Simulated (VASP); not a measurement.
# Ta3Sb (Pm-3n) in VASP: a series of runs

The runs below take Ta3Sb through single point, relaxation of cell and atoms, with LDA.

All numbers are computed with VASP 6.6.1; they aren't measurements. Logs are shortened: lines on timing, memory, paths and dates and some standing lists are left out, and cuts for length are marked.

### 1 The cell of the first run

The structure is cubic, space group Pm-3n (No. 223). Conventional cell: a = 5.201 Å, b = 5.201 Å, c = 5.201 Å, α = 90.00°, β = 90.00°, γ = 90.00°. Within 3.4 Å of Ta (site symmetry -4m2) lie 10 Ta at 2.60 to 3.18 Å and 4 Sb at 2.91 Å. Sb (site symmetry m-3) has 12 Ta at 2.91 Å within 3.8 Å.

### 2 Single point, LDA

Input file INCAR:

```
ALGO = Fast
EDIFF = 1E-6
ENCUT = 520
ISIF = 2
ISMEAR = 0
LASPH = T
LCHARG = F
LREAL = F
LWAVE = F
NBANDS = 48
NELM = 60
PREC = Accurate
SIGMA = 0.1
```

Input file KPOINTS:

```
k-points
0
Gamma
  8 8 8
```

Input file POSCAR:

```
Ta3Sb
1.0
    5.2005941987      0.0000000000      0.0000000000
    0.0000000000      5.2005941987      0.0000000000
    0.0000000000      0.0000000000      5.2005941987
Ta Sb
6 2
Direct
    0.2500000000      0.0000000000      0.5000000000
    0.5000000000      0.7500000000      0.0000000000
    0.7500000000      0.0000000000      0.5000000000
    0.5000000000      0.2500000000      0.0000000000
    0.0000000000      0.5000000000      0.7500000000
    0.0000000000      0.5000000000      0.2500000000
    0.0000000000      0.0000000000      0.0000000000
    0.5000000000      0.5000000000      0.5000000000
```

Potentials or basis: VASP PAW LDA potentials, release 64 (Ta_pv, Sb).

The run is started by

```console
$ cat potpaw_LDA.64/Ta_pv/POTCAR potpaw_LDA.64/Sb/POTCAR > POTCAR
$ mpirun -np 1 vasp_std > vasp.out
```

OUTCAR:

```text
EDIFF = 1E-6
   ENCUT = 520
   ISIF = 2
   ISMEAR = 0
   LASPH = T
   LREAL = F
   NELM = 60
   PREC = Accurate

 ion  position               nearest neighbor table
   1  0.250  0.000  0.500-   3 2.60   3 2.60   8 2.91   7 2.91   8 2.91   7 2.91   5 3.18   6 3.18
                             6 3.18   5 3.18   4 3.18   2 3.18   4 3.18   2 3.18
   2  0.500  0.750  0.000-   4 2.60   4 2.60   8 2.91   8 2.91   7 2.91   7 2.91   6 3.18   5 3.18
                             6 3.18   5 3.18   1 3.18   1 3.18   3 3.18   3 3.18
   3  0.750  0.000  0.500-   1 2.60   1 2.60   8 2.91   7 2.91   8 2.91   7 2.91   5 3.18   6 3.18
                             6 3.18   5 3.18   4 3.18   2 3.18   4 3.18   2 3.18
   4  0.500  0.250  0.000-   2 2.60   2 2.60   8 2.91   8 2.91   7 2.91   7 2.91   6 3.18   5 3.18
                             6 3.18   5 3.18   3 3.18   1 3.18   3 3.18   1 3.18
   5  0.000  0.500  0.750-   6 2.60   6 2.60   8 2.91   7 2.91   7 2.91   8 2.91   3 3.18   4 3.18
                             1 3.18   3 3.18   1 3.18   2 3.18   4 3.18   2 3.18
   6  0.000  0.500  0.250-   5 2.60   5 2.60   8 2.91   7 2.91   7 2.91   8 2.91   3 3.18   4 3.18
                             1 3.18   3 3.18   1 3.18   2 3.18   4 3.18   2 3.18
   7  0.000  0.000  0.000-   1 2.91   2 2.91   3 2.91   4 2.91   5 2.91   6 2.91   1 2.91   3 2.91
                             5 2.91   6 2.91   2 2.91   4 2.91
   8  0.500  0.500  0.500-   1 2.91   2 2.91   3 2.91   4 2.91   5 2.91   6 2.91   2 2.91   4 2.91
                             1 2.91   3 2.91   5 2.91   6 2.91

  LATTYP: Found a simple cubic cell.
 ALAT       =     5.2005941987

  Lattice vectors:

 A1 = (   5.2005941987,   0.0000000000,   0.0000000000)
 A2 = (   0.0000000000,   5.2005941987,   0.0000000000)
 A3 = (   0.0000000000,   0.0000000000,   5.2005941987)

Analysis of symmetry for initial positions (statically):
=====================================================================
 Subroutine PRICEL returns:
 Original cell was already a primitive cell.

 Routine SETGRP: Setting up the symmetry group for a
 simple cubic supercell.

 Subroutine GETGRP returns: Found 48 space group operations
 (whereof 24 operations were pure point group operations)
 out of a pool of 48 trial point group operations.

The static configuration has the point symmetry T_h .
 The point group associated with its full space group is O_h .

Analysis of symmetry for dynamics (positions and initial velocities):
=====================================================================
 Subroutine PRICEL returns:
 Original cell was already a primitive cell.

 Routine SETGRP: Setting up the symmetry group for a
 simple cubic supercell.

 Subroutine GETGRP returns: Found 48 space group operations
 (whereof 24 operations were pure point group operations)
 out of a pool of 48 trial point group operations.

The dynamic configuration has the point symmetry T_h .
 The point group associated with its full space group is O_h .

 Subroutine INISYM returns: Found 48 space group operations
 (whereof 24 operations are pure point group operations),
 and found     1 'primitive' translations

----------------------------------------------------------------------------------------

                                     Primitive cell

  volume of cell :     140.6562

  direct lattice vectors                    reciprocal lattice vectors
     5.200594199  0.000000000  0.000000000     0.192285720  0.000000000  0.000000000
     0.000000000  5.200594199  0.000000000     0.000000000  0.192285720  0.000000000
     0.000000000  0.000000000  5.200594199     0.000000000  0.000000000  0.192285720

  length of vectors
     5.200594199  5.200594199  5.200594199     0.192285720  0.192285720  0.192285720

  position of ions in fractional coordinates (direct lattice)
     0.250000000  0.000000000  0.500000000
     0.500000000  0.750000000  0.000000000
     0.750000000  0.000000000  0.500000000
     0.500000000  0.250000000  0.000000000
     0.000000000  0.500000000  0.750000000
     0.000000000  0.500000000  0.250000000
     0.000000000  0.000000000  0.000000000
     0.500000000  0.500000000  0.500000000

  ion indices of the primitive-cell ions
   primitive index   ion index
                 1           1
                 2           2
                 3           3
                 4           4
                 5           5
                 6           6
                 7           7
                 8           8

----------------------------------------------------------------------------------------

 KPOINTS: k-points

Automatic generation of k-mesh.
 Grid dimensions read from file:
 generate k-points for:    8    8    8

 Generating k-lattice:

  Cartesian coordinates                     Fractional coordinates (reciprocal lattice)
     0.024035715  0.000000000  0.000000000     0.125000000  0.000000000  0.000000000
     0.000000000  0.024035715  0.000000000     0.000000000  0.125000000  0.000000000
     0.000000000  0.000000000  0.024035715     0.000000000  0.000000000  0.125000000

  Length of vectors
     0.024035715  0.024035715  0.024035715

  Shift w.r.t. Gamma in fractional coordinates (k-lattice)
     0.000000000  0.000000000  0.000000000

 Subroutine IBZKPT returns following result:
 ===========================================

 Found     35 irreducible k-points:

 Following reciprocal coordinates:
            Coordinates               Weight
  0.000000  0.000000  0.000000      1.000000
  0.125000  0.000000  0.000000      6.000000
  0.250000  0.000000  0.000000      6.000000
  0.375000  0.000000  0.000000      6.000000
  0.500000  0.000000  0.000000      3.000000
  0.125000  0.125000  0.000000     12.000000
[... 16 lines left out ...]
  0.375000  0.375000  0.125000     24.000000
  0.500000  0.375000  0.125000     24.000000
 [... further k-points ...]
   k-points           NKPTS =     35   k-points in BZ     NKDIM =     35   number of bands    NBANDS=     48
   number of dos      NEDOS =    301   number of ions     NIONS =      8
   total plane-waves  NPLWV =  64000
   dimension x,y,z NGX =    40 NGY =   40 NGZ =   40
   dimension x,y,z NGXF=    80 NGYF=   80 NGZF=   80
   ions per type =               6   2
   NGX,Y,Z   is equivalent  to a cutoff of  12.79, 12.79, 12.79 a.u.
   NGXF,Y,Z  is equivalent  to a cutoff of  25.57, 25.57, 25.57 a.u.
 SYSTEM =  unknown system
   PREC   = accura    normal or accurate (medium, high low for compatibility)
   ISTART =      0    job   : 0-new  1-cont  2-samecut
   ICHARG =      2    charge: 1-file 2-atom 10-const
   ISPIN  =      1    spin polarized calculation?
   LNONCOLLINEAR =      F non collinear calculations
   LSORBIT =      F    spin-orbit coupling
   LASPH  =      T    aspherical Exc in radial PAW
   ENCUT  =  520.0 eV  38.22 Ry    6.18 a.u.   9.67  9.67  9.67*2*pi/ulx,y,z
   NELM   =     60;   NELMIN=  2; NELMDL= -5     # of ELM steps
   EDIFF  = 0.1E-05   stopping-criterion for ELM
   LREAL  =      F    real-space projection
   EDIFFG = 0.1E-04   stopping-criterion for IOM
   NSW    =      0    number of steps for IOM
   IBRION =     -1    ionic relax: 0-MD 1-quasi-New 2-CG
   NFREE  =      0    steps in history (QN), initial steepest desc. (CG)
   ISIF   =      2    stress and relaxation
   ISYM   =      2    0-nonsym 1-usesym 2-fastsym
   POTIM  = 0.5000    time-step for ionic-motion
   TEBEG  =    0.0;   TEEND  =   0.0 temperature during run
   PSTRESS=    0.0 pullay stress
   NELECT =      76.0000    total number of electrons
   NUPDOWN=      -1.0000    fix difference up-down
   EMIN   =  10.00;   EMAX   =-10.00  energy-range for DOS
   EFERMI =   0.00;   METHOD = LEGACY
   ISMEAR =     0;   SIGMA  =   0.10  broadening in eV -4-tet -1-fermi 0-gaus
   EFERMI_NEDOS =   21; number of points for ismear=-14 and -15
   IALGO  =     68    algorithm
   IMIX   =      4    mixing-type and parameters
     AMIX     =   0.40;   BMIX     =  1.00
     AMIX_MAG =   1.60;   BMIX_MAG =  1.00
  volume/ion in A,a.u.               =      17.58       118.65
  Fermi-wavevector in a.u.,A,eV,Ry     =   1.333398  2.519756 24.190473  1.777950
  Thomas-Fermi vector in A             =   2.462259
   LORBIT       =      0    0 simple, 1 ext, 2 COOP (PROOUT), +10 PAW based schemes
   GGA     = CA    functional components
   LHFCALC =     F    Hartree Fock is set to
   AEXX    =    0.0000 exact exchange contribution
   IVDW    =     0    specifies the selected vdW correction
   LEPSILON=     F    determine dielectric tensor
   LRPA    =     F    only Hartree local field effects (RPA)
 non-spin polarized calculation
 RMM-DIIS sequential band-by-band and
 Gauss-broadening in eV      SIGMA  =   0.10
  energy-cutoff  :      520.00
  volume of cell :      140.66
 maximum number of plane-waves:      3840
 NGX is ok and might be reduce to    40

 number of electron      76.0000014 magnetization

 Free energy of the ion-electron system (eV)
  ---------------------------------------------------
  ext. energy  EPLUGINS =         0.00000000
  ---------------------------------------------------
  free energy    TOTEN  =       -87.79947115 eV

  energy without entropy =      -87.78220620  energy(sigma->0) =      -87.79083867

 E-fermi :   8.1485     XC(G=0): -12.7572

 val. band max:        8.1477751107   @ k =   0.3750   0.3750   0.1250
 cond. band min:       8.1563269888   @ k =   0.3750   0.3750   0.0000
 fundamental gap:      0.0085518781
 Fermi energy:         8.1484574341

 k-point     1 :       0.0000    0.0000    0.0000
  band No.  band energies     occupation
      1     -26.6129      2.00000
      2     -26.6129      2.00000
      3     -26.4710      2.00000
      4     -25.9439      2.00000
      5     -25.9439      2.00000
      6     -25.9439      2.00000
[... 40 lines left out ...]
     47      12.6372      0.00000
     48      12.9849      0.00000

 k-point     2 :       0.1250    0.0000    0.0000
  band No.  band energies     occupation
      1     -26.6111      2.00000
      2     -26.5810      2.00000
      3     -26.4471      2.00000
      4     -25.9415      2.00000
      5     -25.9415      2.00000
      6     -25.9269      2.00000
[... 1114 lines left out ...]
 k-point    24 :       0.5000    0.3750    0.1250
  band No.  band energies     occupation
      1     -26.5262      2.00000
      2     -26.0814      2.00000
      3     -25.8833      2.00000
      4     -25.8470      2.00000
      5     -25.8101      2.00000
      6     -25.7492      2.00000
[... 40 lines left out ...]
     47      11.2025      0.00000
     48      11.6485      0.00000

 [... further k-points ...]
[... 5 lines left out ...]
  --------------------------------------------------------------------------------------
  -------------------------------------------------------------------------------------
  Total        0.8774344      0.8774344      0.8774344     -0.0000000     -0.0000000      0.0000000
  in kB        9.9946211      9.9946211      9.9946211     -0.0000000     -0.0000000      0.0000000
  external PRESSURE =       9.9946211 kB  Pullay stress =       0.0000000 kB

 VOLUME and BASIS-vectors are now :
 -----------------------------------------------------------------------------
  energy-cutoff  :      520.00
  volume of cell :      140.66
      direct lattice vectors                 reciprocal lattice vectors
     5.200594199  0.000000000  0.000000000     0.192285720  0.000000000  0.000000000
     0.000000000  5.200594199  0.000000000     0.000000000  0.192285720  0.000000000
     0.000000000  0.000000000  5.200594199     0.000000000  0.000000000  0.192285720

 POSITION                                       TOTAL-FORCE (eV/Angst)
 -----------------------------------------------------------------------------------
      1.30015      0.00000      2.60030        -0.000000      0.000000     -0.000000
      2.60030      3.90045      0.00000         0.000000     -0.000000     -0.000000
      3.90045      0.00000      2.60030         0.000000     -0.000000      0.000000
      2.60030      1.30015      0.00000        -0.000000      0.000000      0.000000
      0.00000      2.60030      3.90045        -0.000000      0.000000     -0.000000
      0.00000      2.60030      1.30015        -0.000000     -0.000000     -0.000000
      0.00000      0.00000      0.00000         0.000000     -0.000000     -0.000000
      2.60030      2.60030      2.60030         0.000000     -0.000000     -0.000000
 -----------------------------------------------------------------------------------
    total drift:                               -0.000000     -0.000000      0.000000

  FREE ENERGIE OF THE ION-ELECTRON SYSTEM (eV)
  ---------------------------------------------------
  free  energy   TOTEN  =       -87.7994711497 eV

  energy  without entropy=      -87.7822061978  energy(sigma->0) =      -87.79083867
```

Wall time 2.2 min (1 thread of Intel Xeon 6975P-C (Granite Rapids), shared host); peak memory 0.3 GiB.

Results:

| Item | Value |
| --- | --- |
| Free energy | -87.7995 eV |
| Pressure | 1.0 GPa |
| Band gap on the k mesh | zero (bands 38 and 39 overlap by 0.51 eV) |

Caveat: spin-orbit coupling is left out, which moves the levels of the heavy elements.

### 3 Relaxation of cell and atoms, LDA

This run uses another cell than the first one, of 18.24 Å³/atom.

Input file INCAR:

```
ALGO = Fast ; EDIFF = 1E-6
EDIFFG = -0.005 ; ENCUT = 600
GGA = CA ; IBRION = 2
ISIF = 3 ; ISMEAR = 0
LASPH = T ; LCHARG = F
LREAL = F ; LWAVE = F
NELM = 100 ; NSW = 100
PREC = Accurate ; SIGMA = 0.1
```

KPOINTS is that of step 2.

Changes to POSCAR since step 2:

```diff
@@ -2,5 +2,5 @@
 1.0
-    5.2005941987      0.0000000000      0.0000000000
-    0.0000000000      5.2005941987      0.0000000000
-    0.0000000000      0.0000000000      5.2005941987
+    5.2650000000      0.0000000000      0.0000000000
+    0.0000000000      5.2650000000      0.0000000000
+    0.0000000000      0.0000000000      5.2650000000
 Ta Sb
```

Potentials or basis: VASP PAW LDA potentials, release 64 (Ta_pv, Sb).

The run is started by

```console
$ cat potpaw_LDA.64/Ta_pv/POTCAR potpaw_LDA.64/Sb/POTCAR > POTCAR
$ mpirun -np 1 vasp_std > vasp.out
```

It took 8.4 min on 1 thread of Intel Xeon 6975P-C (Granite Rapids), shared host; peak memory 0.36 GiB.

The run converged. Its results:

* Free energy: -87.8037 eV
* Relaxed volume: 17.67 Å³/atom
* Relaxed cell: a = 5.209 Å, b = 5.209 Å, c = 5.209 Å, α = 90.00°, β = 90.00°, γ = 90.00°
* Space group after relaxing (to 0.1 Å): Pm-3n (No. 223)
* Energy gained by relaxing: 11.8 meV/atom
* Ionic steps: 4
* Pressure after relaxing: 0.0 GPa
* Band gap on the k mesh: zero (bands 38 and 39 overlap by 0.51 eV)

Step by step:
```
step  energy change (eV)  largest force (eV/Å)  pressure (GPa)  volume (Å³)
   1              0.0000                0.0000           -6.36       145.95
   2              0.4580                0.0000           18.61       131.17
   3             -0.0942                0.0000           -0.17       141.46
   4             -0.0943                0.0000           -0.04       141.35
```

Final structure:
```xyz
8
Lattice="5.2092 0.0000 0.0000 0.0000 5.2092 0.0000 0.0000 0.0000 5.2092" Properties=species:S:1:pos:R:3 pbc="T T T"
Ta    1.3023    5.2092    2.6046
Ta    2.6046    3.9069    5.2092
Ta    3.9069    0.0000    2.6046
Ta    2.6046    1.3023    0.0000
Ta    0.0000    2.6046    3.9069
Ta    0.0000    2.6046    1.3023
Sb    0.0000    5.2092    0.0000
Sb    2.6046    2.6046    2.6046
```

Levels at points of the mesh, in eV from the Fermi level:
```
           k point  band 34  band 35  band 36  band 37  band 38  band 39  band 40  band 41  band 42  band 43
(0.00, 0.00, 0.00)    -1.03    -1.03    -1.03    -0.27    -0.27     0.29     2.76     2.76     2.76     2.92
(0.50, 0.00, 0.00)    -1.62    -1.29    -1.29    -0.99    -0.99     1.53     1.53     2.38     2.38     2.69
(0.50, 0.50, 0.00)    -0.30    -0.30     0.03     0.03     0.35     0.48     0.48     0.55     0.61     1.37
(0.50, 0.50, 0.50)    -0.27    -0.27    -0.27    -0.16    -0.16    -0.16    -0.16    -0.16    -0.16     2.89
```

Caveat: spin-orbit coupling is left out, which moves the levels of the heavy elements.
